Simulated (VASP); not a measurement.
Here is a VASP 6.6.1 calculation.

The input INCAR:

```
  PREC = Accurate
  ENCUT = 520
  EDIFF = 1E-6
  ISMEAR = -1
  SIGMA = 0.05
  LREAL = F
  LASPH = T
  NELM = 60
  ALGO = Fast
  ISIF = 2
  LWAVE = F
  LCHARG = F
  GGA = PS
  NBANDS = 32
```

Contents of KPOINTS:

```
regular mesh
0
Gamma
  6 10 6
```

The input POSCAR:

```
MoPt
1.0
    4.4766149300      0.0000000000      0.0000000000
    0.0000000000      2.7337349800      0.0000000000
    0.0000000000      0.0000000000      4.9584025000
Pt Mo
2 2
Direct
    0.7542760000      0.4805510000      0.3319990000
    0.2490240000      0.4995230000      0.6591020000
    0.7553820000      0.0010860000      0.8384950000
    0.2515110000      0.0063460000      0.1626590000
```

Potentials or basis: VASP PAW PBE potentials, release 64 (Pt, Mo_sv).

Command:

```sh
$ cat potpaw_PBE.64/Pt/POTCAR potpaw_PBE.64/Mo_sv/POTCAR > POTCAR
$ mpirun -np 1 vasp_std > vasp.out
```

(1) Estimate the largest force.

(2) Estimate the pressure.

## Answers

(1) 0.496 eV/Å.

(2) -5.4 GPa.

Caveat: the cell differs from its parent crystal (atoms moved at random); the cell stands under tension; the PAW data sets were made with another functional, which shifts forces and pressure a little.

Run time: the PBEsol single point behind this (4 atoms in its input) took 3.9 min of wall time on one MPI rank of Intel Xeon Platinum 8259CL (Skylake/Cascade Lake). The host was shared, so the time is rough.
